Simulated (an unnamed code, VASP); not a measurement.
# Zn4SO3 in VASP and in the unnamed code

File INCAR:

```
ALGO = Normal
EDIFF = 1E-6
ENCUT = 520
GGA = PE
ISIF = 2
ISMEAR = 0
LASPH = T
LCHARG = F
LREAL = F
LWAVE = F
NBANDS = 46
NELM = 60
PREC = Accurate
SIGMA = 0.1
```

KPOINTS

```
k-points
0
Gamma
  4 4 4
```

Contents of POSCAR:

```
Zn4SO3
1.0
    4.7042499900      0.0000000000      0.0000000000
    0.0000000000      4.7042499900      0.0000000000
    0.0000000000      0.0000000000      4.7042499900
Zn S O
4 1 3
Direct
    0.7500000000      0.7500000000      0.7500000000
    0.7500000000      0.2500000000      0.2500000000
    0.2500000000      0.7500000000      0.2500000000
    0.2500000000      0.2500000000      0.7500000000
    0.5000000000      0.5000000000      0.5000000000
    0.0000000000      0.0000000000      0.5000000000
    0.0000000000      0.5000000000      0.0000000000
    0.5000000000      0.0000000000      0.0000000000
```

Input for the unnamed code:

```yaml
crystal:
  lattice:
    - [4.70424999, 0.0, 0.0]
    - [0.0, 4.70424999, 0.0]
    - [0.0, 0.0, 4.70424999]
  atoms:
    - { symbol: Zn, position: [0.75, 0.75, 0.75] }
    - { symbol: Zn, position: [0.75, 0.25, 0.25] }
    - { symbol: Zn, position: [0.25, 0.75, 0.25] }
    - { symbol: Zn, position: [0.25, 0.25, 0.75] }
    - { symbol: S, position: [0.5, 0.5, 0.5] }
    - { symbol: O, position: [0.0, 0.0, 0.5] }
    - { symbol: O, position: [0.0, 0.5, 0.0] }
    - { symbol: O, position: [0.5, 0.0, 0.0] }
basis:
  ecutwfc: 420
kpoints:
  mp_grid: { grid: [4, 4, 4] }
hamiltonian:
  xc: pbe
scf:
  occupations: { method: gaussian, width: 0.1 }
  lower_state_search: "off"
output:
  forces: true
  stress: true
  eigenvalues: true
```

Alike in both runs: task single point; functional PBE; k mesh 4 × 4 × 4; occupations gaussian, width 0.1 eV; no spin polarisation.

```csv
,VASP,unnamed code
version,VASP 6.6.1,unnamed code
potentials or method,"VASP PAW PBE potentials, release 64 (Zn, S, O)","scalar-relativistic, plane waves, PAW"
plane-wave cutoff (eV),520,420
valence electrons in the cell,72,72
```

```csv
,VASP,unnamed code,unnamed code less VASP
gap on the k mesh at the Fermi level (eV),1.21,1.20,-0.008
least direct gap on the mesh (eV),1.21,1.20,-0.008
pressure (GPa),14.0,13.3,-0.71
```

With one functional, cell and mesh, what is left measures potentials, basis and numerics.

How long it took:

- unnamed code: 4.5 s of wall time on 1 thread of an Arm Neoverse V2, started by `dft run input.yaml --threads 1 --pin off --max-ram 2048MiB --backend cpu --events-out ev --progress --plain --runs-dir out`.

Each time is that of a single run on a host shared with other jobs, which can slow it. A run may also have computed things that aren't shown. The unnamed code was a development build.
